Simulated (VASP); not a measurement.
Ni7Ge4: single point with PBEsol

Crystal: Ni7Ge4.

```
Ni Ge
1.0
     3.82033    0.00000    0.00000
    -1.91017    3.30850    0.00000
     0.00000    0.00000    9.51159
Ni Ge
7 4
Direct
  0.00000 0.00000 0.37352
  0.00000 0.00000 0.87884
  0.00000 0.00000 0.12116
  0.00000 0.00000 0.62648
  0.66667 0.33333 0.50000
  0.33333 0.66667 0.24803
  0.33333 0.66667 0.75197
  0.66667 0.33333 0.23527
  0.66667 0.33333 0.76473
  0.33333 0.66667 0.00000
  0.33333 0.66667 0.50000
```

```yaml
Program: VASP 6.6.1
Task: single point
Functional: PBEsol
Potentials_or_basis: VASP PAW PBE potentials, release 64 (Ni, Ge_d)
Cutoff: 520 eV
k_mesh: 12 × 12 × 4
Occupations: gaussian, width 0.1 eV
Spin: no spin polarisation
Dipole_correction: no
Further_INCAR_settings: ALGO = Fast; EDIFF = 1e-07; NBANDS = 74
```

```yaml
Pressure: 22.0 GPa
Largest_force: 0.013 eV/Å
Band_gap_on_the_k_mesh: zero (bands 63 and 64 overlap by 3.18 eV)
```

Forces in eV/Å, atoms in the order of the input:
```
Ni   0.000  0.000 -0.001
Ni   0.000  0.000  0.013
Ni   0.000  0.000 -0.013
Ni   0.000  0.000  0.001
Ni   0.000  0.000  0.000
Ni   0.000  0.000  0.002
Ni   0.000  0.000 -0.002
Ge   0.000  0.000 -0.002
Ge   0.000  0.000  0.002
Ge   0.000  0.000  0.000
Ge   0.000  0.000  0.000
```

Stress tensor (GPa, compression positive):
```
22.06  0.00  0.00
 0.00 22.06  0.00
 0.00  0.00 21.86
```

Levels at points of the mesh, in eV from the Fermi level:
| k point | band 61 | band 62 | band 63 | band 64 | band 65 | band 66 | band 67 | band 68 |
| --- | --- | --- | --- | --- | --- | --- | --- | --- |
| (0.00, 0.00, 0.00) | 1.48 | 2.20 | 2.33 | 2.33 | 2.87 | 3.28 | 3.28 | 3.64 |
| (0.50, 0.00, 0.00) | -0.99 | -0.95 | -0.90 | -0.62 | 0.74 | 0.87 | 1.28 | 2.18 |
| (0.00, 0.00, 0.50) | 1.20 | 2.44 | 2.44 | 2.77 | 3.17 | 3.29 | 3.30 | 3.30 |
| (0.50, 0.00, 0.50) | -1.05 | -0.85 | -0.79 | -0.51 | -0.20 | 1.55 | 2.31 | 2.51 |

It took 29 min on 1 thread of Oxide Virtual Turin-like Processor, with other jobs on the host, peak memory 0.45 GiB.

Caveat: the cell stands under pressure; the PAW data sets were made with another functional, which shifts forces and pressure a little. Spin polarisation is off, so any magnetic state and its effect on volume and gap are missing.
